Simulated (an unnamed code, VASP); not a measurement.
CdS3: VASP beside the unnamed code

INCAR

```
PREC     = Accurate       # precision mode
ENCUT    = 630            # plane-wave cutoff, eV
EDIFF    = 1E-7           # SCF threshold, eV
ISMEAR   = 0              # smearing method
SIGMA    = 0.1            # smearing width, eV
LREAL    = F              # projectors in reciprocal space
LASPH    = T              # aspherical terms in the spheres
NELM     = 120            # most SCF steps
ALGO     = Normal         # electronic algorithm
ISIF     = 3              # what is computed and relaxed
LWAVE    = F              # write WAVECAR
LCHARG   = F              # write CHGCAR
GGA      = PE             # functional
IBRION   = 2              # ionic algorithm
NSW      = 90             # ionic steps
EDIFFG   = -0.04          # ionic threshold
GGA_COMPAT= F            
NELMIN   = 4
```

File KPOINTS:

```
Automatic mesh
0
Gamma
  6 6 2
```

The input POSCAR:

```
CdS3
1.0
    3.0718743000      0.0000000000      0.0000000000
    0.0000000000      3.0718743000      0.0000000000
    0.0000000000      0.0000000000     10.1113588200
Cd S
1 3
Direct
    0.0000000000      0.0000000000      0.0000000000
    0.5000000000      0.5000000000      0.7342755200
    0.0000000000      0.0000000000      0.5000000000
    0.5000000000      0.5000000000      0.2657244800
```

Input for the unnamed code:

```yaml
crystal:
  lattice:
    - [3.0718743, 0.0, 0.0]
    - [0.0, 3.0718743, 0.0]
    - [0.0, 0.0, 10.11135882]
  atoms:
    - { symbol: Cd, position: [0.0, 0.0, 0.0] }
    - { symbol: S, position: [0.5, 0.5, 0.73427552] }
    - { symbol: S, position: [0.0, 0.0, 0.5] }
    - { symbol: S, position: [0.5, 0.5, 0.26572448] }
basis:
  ecutwfc: 420
kpoints:
  mp_grid: { grid: [6, 6, 2] }
hamiltonian:
  xc: pbe
scf:
  occupations: { method: gaussian, width: 0.1 }
  lower_state_search: "off"
output:
  forces: true
  stress: true
  eigenvalues: true
relax:
  adjacent_minimum: "off"
  f_tol: 0.04
  max_steps: 70
  cell: { stress_tol: 0.4 }
```

Change from the starting cell: species swapped into the TlIn3 type (P4/mmm, No. 123).

Alike in both runs: task relaxation of cell and atoms; functional PBE; k mesh 6 × 6 × 2; occupations gaussian, width 0.1 eV; no spin polarisation.

|  | VASP | unnamed code |
| --- | --- | --- |
| version | VASP 6.6.1 | unnamed code |
| potentials or method | VASP PAW PBE potentials, release 64 (Cd_sv_GW, S) | scalar-relativistic, plane waves, PAW |
| plane-wave cutoff (eV) | 630 | 420 |
| valence electrons in the cell | 38 | 38 |

|  | VASP | unnamed code | unnamed code less VASP |
| --- | --- | --- | --- |
| gap on the k mesh at the Fermi level, each at its own relaxed structure (eV) | none | none | - |
| relaxed volume (Å³/atom) | 21.22 | 23.47 | +2.250 |
| relaxed length of the cell vector where the two differ most in proportion (Å) | 13.186 | 11.564 | -1.6226 |

A gap of «none» marks a metal or a gap that the smearing closes. One of these differences is far larger than is usual between the two programs; its cause wasn't traced.

Run times:

|  | VASP | unnamed code |
| --- | --- | --- |
| wall time | not given | 71 s |
| run on | 1 core | 1 thread |
| processor | AMD EPYC 7R13 (Zen 3) | Arm Neoverse N1 |
| launch command | `mpirun -np 1 vasp_std > vasp.out` | `dft run input.yaml --threads 1 --pin off --max-ram 2560MiB --backend cpu --events-out ev --progress --plain --runs-dir out` |

Each run was timed once on a host shared with other jobs, which can slow it. The unnamed code's time covers its whole relaxation, of 13 steps. The unnamed code was a development build. These times show the scale of the cost.
